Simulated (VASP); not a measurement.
# Mo3F in VASP: single point with PBE

Aim: the single point of Mo3F with PBE.

All numbers are computed with VASP 6.6.1; they aren't measurements. Logs are shortened: lines on timing, memory, paths and dates and some standing lists are left out, and cuts for length are marked.

**1. The cell of the first run**

The cell holds a slab with vacuum, 4 atoms: a = 2.737 Å, b = 2.737 Å, c = 21.308 Å, α = 90.00°, β = 90.00°, γ = 109.47°.

**2. Single point, PBE, collinear spin**

INCAR reads:

```
SYSTEM = Mo3F
ALGO = Normal
DIPOL = 0.5 0.5 0.345
EDIFF = 1E-6
ENCUT = 520
GGA = PE
IDIPOL = 3
ISIF = 2
ISMEAR = 0
ISPIN = 2
LASPH = .TRUE.
LCHARG = .FALSE.
LDIPOL = .TRUE.
LMAXMIX = 4
LORBIT = 11
LREAL = .FALSE.
LWAVE = .FALSE.
MAGMOM = 0 0 0 1
NBANDS = 36
NELM = 150
PREC = Accurate
SIGMA = 0.1
```

KPOINTS reads:

```
k-points
0
G
  10 10 1
  0 0 0
```

POSCAR reads:

```
Mo3F
1.0
    2.7370454666      0.0000000000      0.0000000000
   -0.9123484889      2.5805112132      0.0000000000
    0.0000000000      0.0000000000     21.3082440453
Mo F
3 1
Direct
    0.5000000000      0.5000000000      0.1877207710
    0.0000000000      0.0000000000      0.2888166432
    0.5000000000      0.5000000000      0.3899074944
    0.5000000000      0.5000000000      0.5152111090
```

Potentials or basis: VASP PAW PBE potentials, release 64 (Mo_sv, F).

Launch:

```
> cat potpaw_PBE.64/Mo_sv/POTCAR potpaw_PBE.64/F/POTCAR > POTCAR
> mpirun -np 1 vasp_std > vasp.out
```

OUTCAR:

```text
SYSTEM = Mo3F
   EDIFF = 1E-6
   ENCUT = 520
   GGA = PE
   ISIF = 2
   ISMEAR = 0
   ISPIN = 2
   LASPH = .TRUE.
   LORBIT = 11
   LREAL = .FALSE.
   NELM = 150
   PREC = Accurate

 ion  position               nearest neighbor table
   1  0.500  0.500  0.188-   2 2.67   2 2.67   2 3.10   2 3.10
   2  0.000  0.000  0.289-   3 2.67   3 2.67   1 2.67   1 2.67   3 3.10   3 3.10   1 3.10   1 3.10

   3  0.500  0.500  0.390-   4 2.67   2 2.67   2 2.67   2 3.10   2 3.10
   4  0.500  0.500  0.515-   3 2.67

  LATTYP: Found a base centered orthorhombic cell.
 ALAT       =     3.1604678739
 B/A-ratio  =     1.4142135624
 C/A-ratio  =     6.7421169572

  Lattice vectors:

 A1 = (   2.7370454666,   0.0000000000,   0.0000000000)
 A2 = (  -0.9123484889,   2.5805112132,   0.0000000000)
 A3 = (   0.0000000000,   0.0000000000,  21.3082440453)

Analysis of symmetry for initial positions (statically):
=====================================================================
 Subroutine PRICEL returns:
 Original cell was already a primitive cell.

 Routine SETGRP: Setting up the symmetry group for a
 base centered orthorhombic supercell.

 Subroutine GETGRP returns: Found  4 space group operations
 (whereof  4 operations were pure point group operations)
 out of a pool of  8 trial point group operations.

The static configuration has the point symmetry C_2v.

Analysis of symmetry for dynamics (positions and initial velocities):
=====================================================================
 Subroutine PRICEL returns:
 Original cell was already a primitive cell.

 Routine SETGRP: Setting up the symmetry group for a
 base centered orthorhombic supercell.

 Subroutine GETGRP returns: Found  4 space group operations
 (whereof  4 operations were pure point group operations)
 out of a pool of  8 trial point group operations.

The dynamic configuration has the point symmetry C_2v.

Analysis of structural, dynamic, and magnetic symmetry:
=====================================================================
 Subroutine PRICEL returns:
 Original cell was already a primitive cell.

 Routine SETGRP: Setting up the symmetry group for a
 base centered orthorhombic supercell.

 Subroutine GETGRP returns: Found  4 space group operations
 (whereof  4 operations were pure point group operations)
 out of a pool of  8 trial point group operations.

The overall configuration has the point symmetry C_2v.

 Subroutine INISYM returns: Found  4 space group operations
 (whereof  4 operations are pure point group operations),
 and found     1 'primitive' translations

----------------------------------------------------------------------------------------

                                     Primitive cell

  volume of cell :     150.4996

  direct lattice vectors                    reciprocal lattice vectors
     2.737045467  0.000000000  0.000000000     0.365357467  0.129173371  0.000000000
    -0.912348489  2.580511213  0.000000000     0.000000000  0.387520114  0.000000000
     0.000000000  0.000000000 21.308244045     0.000000000  0.000000000  0.046930193

  length of vectors
     2.737045467  2.737045467 21.308244045     0.387520114  0.387520114  0.046930193

  position of ions in fractional coordinates (direct lattice)
     0.500000000  0.500000000  0.187720771
     0.000000000  0.000000000  0.288816643
     0.500000000  0.500000000  0.389907494
     0.500000000  0.500000000  0.515211109

  ion indices of the primitive-cell ions
   primitive index   ion index
                 1           1
                 2           2
                 3           3
                 4           4

----------------------------------------------------------------------------------------

 KPOINTS: k-points

Automatic generation of k-mesh.
 Grid dimensions read from file:
 generate k-points for:   10   10    1

 Generating k-lattice:

  Cartesian coordinates                     Fractional coordinates (reciprocal lattice)
     0.036535747  0.012917337  0.000000000     0.100000000 -0.000000000  0.000000000
     0.000000000  0.038752011  0.000000000     0.000000000  0.100000000  0.000000000
     0.000000000  0.000000000  0.046930193     0.000000000  0.000000000  1.000000000

  Length of vectors
     0.038752011  0.038752011  0.046930193

  Shift w.r.t. Gamma in fractional coordinates (k-lattice)
     0.000000000  0.000000000  0.000000000

 Subroutine IBZKPT returns following result:
 ===========================================

 Found     31 irreducible k-points:

 Following reciprocal coordinates:
            Coordinates               Weight
  0.000000  0.000000  0.000000      1.000000
  0.100000  0.000000  0.000000      4.000000
  0.200000  0.000000  0.000000      4.000000
  0.300000 -0.000000  0.000000      4.000000
  0.400000  0.000000  0.000000      4.000000
  0.500000  0.000000  0.000000      2.000000
[... 16 lines left out ...]
  0.300000  0.300000  0.000000      2.000000
  0.400000  0.300000  0.000000      4.000000
 [... further k-points ...]
   k-points           NKPTS =     31   k-points in BZ     NKDIM =     31   number of bands    NBANDS=     36
   number of dos      NEDOS =    301   number of ions     NIONS =      4
   total plane-waves  NPLWV =  64000
   dimension x,y,z NGX =    20 NGY =   20 NGZ =  160
   dimension x,y,z NGXF=    40 NGYF=   40 NGZF=  320
   ions per type =               3   1
   NGX,Y,Z   is equivalent  to a cutoff of  12.15, 12.15, 12.48 a.u.
   NGXF,Y,Z  is equivalent  to a cutoff of  24.30, 24.30, 24.97 a.u.
 SYSTEM =  Mo3F
   PREC   = accura    normal or accurate (medium, high low for compatibility)
   ISTART =      0    job   : 0-new  1-cont  2-samecut
   ICHARG =      2    charge: 1-file 2-atom 10-const
   ISPIN  =      2    spin polarized calculation?
   LNONCOLLINEAR =      F non collinear calculations
   LSORBIT =      F    spin-orbit coupling
   LASPH  =      T    aspherical Exc in radial PAW
   ENCUT  =  520.0 eV  38.22 Ry    6.18 a.u.   5.09  5.09 39.62*2*pi/ulx,y,z
   NELM   =    150;   NELMIN=  2; NELMDL= -5     # of ELM steps
   EDIFF  = 0.1E-05   stopping-criterion for ELM
   LREAL  =      F    real-space projection
   EDIFFG = 0.1E-04   stopping-criterion for IOM
   NSW    =      0    number of steps for IOM
   IBRION =     -1    ionic relax: 0-MD 1-quasi-New 2-CG
   NFREE  =      0    steps in history (QN), initial steepest desc. (CG)
   ISIF   =      2    stress and relaxation
   ISYM   =      2    0-nonsym 1-usesym 2-fastsym
   POTIM  = 0.5000    time-step for ionic-motion
   TEBEG  =    0.0;   TEEND  =   0.0 temperature during run
   PSTRESS=    0.0 pullay stress
   NELECT =      49.0000    total number of electrons
   NUPDOWN=      -1.0000    fix difference up-down
   EMIN   =  10.00;   EMAX   =-10.00  energy-range for DOS
   EFERMI =   0.00;   METHOD = LEGACY
   ISMEAR =     0;   SIGMA  =   0.10  broadening in eV -4-tet -1-fermi 0-gaus
   EFERMI_NEDOS =   21; number of points for ismear=-14 and -15
   IALGO  =     38    algorithm
   IMIX   =      4    mixing-type and parameters
     AMIX     =   0.40;   BMIX     =  1.00
     AMIX_MAG =   1.60;   BMIX_MAG =  1.00
  volume/ion in A,a.u.               =      37.62       253.91
  Fermi-wavevector in a.u.,A,eV,Ry     =   1.126233  2.128272 17.257651  1.268402
  Thomas-Fermi vector in A             =   2.262914
   LORBIT       =     11    0 simple, 1 ext, 2 COOP (PROOUT), +10 PAW based schemes
   GGA     = PE    functional components
   LHFCALC =     F    Hartree Fock is set to
   AEXX    =    0.0000 exact exchange contribution
   IVDW    =     0    specifies the selected vdW correction
   LEPSILON=     F    determine dielectric tensor
   LRPA    =     F    only Hartree local field effects (RPA)
 spin polarized calculation
 Gauss-broadening in eV      SIGMA  =   0.10
  energy-cutoff  :      520.00
  volume of cell :      150.50
 maximum number of plane-waves:      4094
   NGX = 11   NGY = 11   NGZ = 79

 dipolmoment           0.000000      0.000000     -0.036439 electrons x Angstroem

 number of electron      48.9999995 magnetization       0.4693945

 dipolmoment           0.000000      0.000000      0.224792 electrons x Angstroem

 Free energy of the ion-electron system (eV)
  ---------------------------------------------------
  ext. energy  EPLUGINS =         0.00000000
  ---------------------------------------------------
  free energy    TOTEN  =       -32.87767885 eV

  energy without entropy =      -32.85306875  energy(sigma->0) =      -32.86537380

 E-fermi :  -0.8773     XC(G=0):  -5.7893

 val. band max:       -0.8781357223   @ k =   0.1000   0.1000   0.0000
 cond. band min:      -0.8650228125   @ k =   0.4000   0.0000   0.0000
 fundamental gap:      0.0131129098
 Fermi energy:        -0.8773271048

 spin component 1

 k-point     1 :       0.0000    0.0000    0.0000
  band No.  band energies     occupation
      1     -62.1424      1.00000
      2     -61.9524      1.00000
      3     -61.8330      1.00000
      4     -36.6844      1.00000
      5     -36.0814      1.00000
      6     -35.8324      1.00000
[... 28 lines left out ...]
     35       3.1444      0.00000
     36       3.7586      0.00000

 k-point     2 :       0.1000    0.0000    0.0000
  band No.  band energies     occupation
      1     -62.1256      1.00000
      2     -61.9418      1.00000
      3     -61.8244      1.00000
      4     -36.6556      1.00000
      5     -36.1311      1.00000
      6     -35.8247      1.00000
[... 28 lines left out ...]
     35       3.7688      0.00000
     36       4.3752      0.00000
[... 817 lines left out ...]
     35       8.8633      0.00000
     36       9.4334      0.00000

 k-point    24 :       0.4000    0.3000    0.0000
  band No.  band energies     occupation
      1     -61.9029      1.00000
      2     -61.7970      1.00000
      3     -61.6844      1.00000
      4     -36.5995      1.00000
      5     -36.4647      1.00000
      6     -36.4080      1.00000
[... 28 lines left out ...]
     35       7.9492      0.00000
     36       9.5854      0.00000

 [... further k-points ...]

 spin component 2

 k-point     1 :       0.0000    0.0000    0.0000
  band No.  band energies     occupation
      1     -62.1462      1.00000
      2     -61.9560      1.00000
      3     -61.8334      1.00000
      4     -36.6883      1.00000
      5     -36.0863      1.00000
      6     -35.8348      1.00000
[... 28 lines left out ...]
     35       3.1442      0.00000
     36       3.7900      0.00000

 k-point     2 :       0.1000    0.0000    0.0000
  band No.  band energies     occupation
      1     -62.1293      1.00000
      2     -61.9455      1.00000
      3     -61.8247      1.00000
      4     -36.6595      1.00000
      5     -36.1357      1.00000
      6     -35.8273      1.00000
[... 28 lines left out ...]
     35       3.7888      0.00000
     36       4.3953      0.00000
[... 817 lines left out ...]
     35       8.8763      0.00000
     36       9.4356      0.00000

 k-point    24 :       0.4000    0.3000    0.0000
  band No.  band energies     occupation
      1     -61.9068      1.00000
      2     -61.8012      1.00000
      3     -61.6839      1.00000
      4     -36.6046      1.00000
      5     -36.4669      1.00000
      6     -36.4112      1.00000
[... 28 lines left out ...]
     35       7.9517      0.00000
     36       9.5828      0.00000

 [... further k-points ...]

------------------------ aborting loop because EDIFF is reached ----------------------------------------

 vacuum level on the upper side and lower side of the slab       (xc-potential included)         2.826        -2.803

  FORCE on cell =-STRESS in cart. coord.  units (eV):
  Direction    XX          YY          ZZ          XY          YZ          ZX
  --------------------------------------------------------------------------------------
  -------------------------------------------------------------------------------------
  Total       -2.3393536     -1.8573416     -5.8162867      0.6816679      0.0000000      0.0000000
  in kB      -24.9041106    -19.7727445    -61.9185764      7.2568475      0.0000000      0.0000000
  external PRESSURE =     -35.5318105 kB  Pullay stress =       0.0000000 kB

 VOLUME and BASIS-vectors are now :
 -----------------------------------------------------------------------------
  energy-cutoff  :      520.00
  volume of cell :      150.50
      direct lattice vectors                 reciprocal lattice vectors
     2.737045467  0.000000000  0.000000000     0.365357467  0.129173371  0.000000000
    -0.912348489  2.580511213  0.000000000     0.000000000  0.387520114  0.000000000
     0.000000000  0.000000000 21.308244045     0.000000000  0.000000000  0.046930193

 POSITION                                       TOTAL-FORCE (eV/Angst)
 -----------------------------------------------------------------------------------
      0.91235      1.29026      4.00000         0.000000      0.000000      0.021356
      0.00000      0.00000      6.15418        -0.000000      0.000000     -0.176061
      0.91235      1.29026      8.30824         0.000000      0.000000      2.427859
      0.91235      1.29026     10.97824         0.000000      0.000000     -2.273155
 -----------------------------------------------------------------------------------
    total drift:                                0.000000      0.000000     -0.000847

  FREE ENERGIE OF THE ION-ELECTRON SYSTEM (eV)
  ---------------------------------------------------
  free  energy   TOTEN  =       -32.8776788535 eV

  energy  without entropy=      -32.8530687475  energy(sigma->0) =      -32.86537380

 vacuum level on the upper side and lower side of the slab         9.502         3.742

 total charge

# of ion       s       p       d       tot
------------------------------------------
    1        2.375   6.132   3.903  12.410
    2        2.386   6.216   3.943  12.544
    3        2.350   6.128   3.868  12.346
    4        1.756   4.083   0.000   5.839
--------------------------------------------------
tot          8.866  22.559  11.714  43.139

 magnetization (x)

# of ion       s       p       d       tot
------------------------------------------
    1        0.000   0.001   0.000   0.001
    2       -0.000  -0.000  -0.006  -0.006
    3       -0.001  -0.001  -0.005  -0.007
    4        0.002   0.440   0.000   0.442
--------------------------------------------------
tot          0.001   0.440  -0.011   0.430
```

It took 14 min on 1 thread of Intel Xeon Platinum 8259CL at 2.50GHz (Skylake/Cascade Lake), shared host; peak memory 0.44 GiB.

What came out:

| Item | Value |
| --- | --- |
| Free energy | -32.8777 eV |
| Largest force | 2.428 eV/Å |
| Net moment | 0.47 μB per cell |
| Site moments | Mo +0.00, -0.01 (each value once); F +0.44 μB |
| Valence electrons inside the program's atomic spheres | Mo 12.41, 12.54, 12.35; F 5.84 |

Forces on the atoms (eV/Å):
```
Mo   0.000  0.000  0.021
Mo   0.000  0.000 -0.176
Mo   0.000  0.000  2.428
F    0.000  0.000 -2.273
```

Caveat: a moment this small can come from the mesh or the smearing.
